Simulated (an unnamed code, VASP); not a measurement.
# One calculation of AlCo, two programs

```
CELL_PARAMETERS angstrom
2.70931 0.00000 0.00000
0.00000 2.85190 0.00000
0.00000 0.00000 2.85190
ATOMIC_POSITIONS crystal
Al 0.00000 0.00000 0.00000
Co 0.50000 0.50000 0.50000
```

Change from the starting cell: strain -0.0500 x Voigt [1, 0, 0, 0, 0, 0], atoms carried along.

Alike in both runs: task single point; functional PBE; k mesh 22 × 22 × 22; occupations gaussian, width 0.15 eV; no spin polarisation.

|  | VASP | unnamed code |
| --- | --- | --- |
| version | VASP 6.6.1 | unnamed code |
| potentials or method | VASP PAW PBE potentials, release 64 (Al, Co) | scalar-relativistic, plane waves, PAW |
| plane-wave cutoff (eV) | 520 | 420 |
| valence electrons in the cell | 12 | 20 |

VASP gave:

* gap on the k mesh at the Fermi level (eV): none
* pressure (GPa): 10.3
* traceless stress, the component that is largest in VASP (GPa): 7.87

Task: What did the unnamed code give for the same quantities?

Result: gap on the k mesh at the Fermi level (eV): none; pressure (GPa): 10.7; traceless stress, the component that is largest in VASP (GPa): 7.88.

A gap of «none» marks a metal or a gap that the smearing closes. The functional is the same, so the differences come from potentials, cutoffs and numerics. VASP's potentials hold 12 valence electrons a cell and the unnamed code's 20, so a difference there can come from the potentials and not from the codes.

Cost of the runs:

|  | VASP | unnamed code |
| --- | --- | --- |
| wall time | not given | 15 s |
| run on | 1 core | 1 thread |
| processor | AMD EPYC 9R45 (Zen 5) | Arm Neoverse V1 |
| launch command | `mpirun -np 1 vasp_std > vasp.out` | `dft run input.yaml --threads 1 --pin off --max-ram 2560MiB --backend cpu --events-out ev --progress --plain --runs-dir out` |

Each run was timed once on a host shared with other jobs, which can slow it. A run may also have computed things that aren't shown. The unnamed code was a development build. These times show the scale of the cost.
